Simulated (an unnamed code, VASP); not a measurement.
## ZnCu4 in VASP and in the unnamed code

```xyz
5
Lattice="2.5196 0.0000 0.0000 -1.2598 2.1820 0.0000 0.0000 0.0000 24.2290" Properties=species:S:1:pos:R:3 pbc="T T T"
Zn    1.8897    0.3637    8.0265
Cu   -0.6299    1.8184   10.0658
Cu    0.6299    1.0910   12.1145
Cu    1.8897    0.3637   14.1632
Cu   -0.6299    1.8184   16.2025
```

Alike in both runs: task single point; functional PBEsol; k mesh 18 × 18 × 1; occupations fermi-dirac, width 0.1 eV; no spin polarisation.

|  | VASP | unnamed code |
| --- | --- | --- |
| version | VASP 6.6.1 | unnamed code |
| potentials or method | VASP PAW PBE potentials, release 64 (Zn, Cu), cutoff 520 eV | all-electron LAPW, scalar-relativistic |

The unnamed code gave:

| Item | Value |
| --- | --- |
| rms of the force components (eV/Å) | 0.223 |

Task: Which values does VASP return?

Result: rms of the force components (eV/Å): 0.233.

VASP's potentials were made for PBE, not for PBEsol. Atom by atom the forces differ by 0.012 eV/Å (rms over components). The unnamed code ran all-electron here, and VASP with PAW potentials.

Time and hardware:

|  | VASP | unnamed code |
| --- | --- | --- |
| wall time | not given | 52 s |
| run on | 1 core | 2 threads |
| processor | Intel Xeon 6975P-C (Granite Rapids) | Intel Xeon 6975P-C (Granite Rapids) |
| launch command | `mpirun -np 1 vasp_std > vasp.out` | `dft run input.yaml --threads 2 --pin off --max-ram 4096MiB --backend cpu --events-out ev --progress --plain --runs-dir out` |

Each run was timed once on a shared host, so it is rough. A time includes anything else that the run computed. The unnamed code was a development build. These times show the scale of the cost.
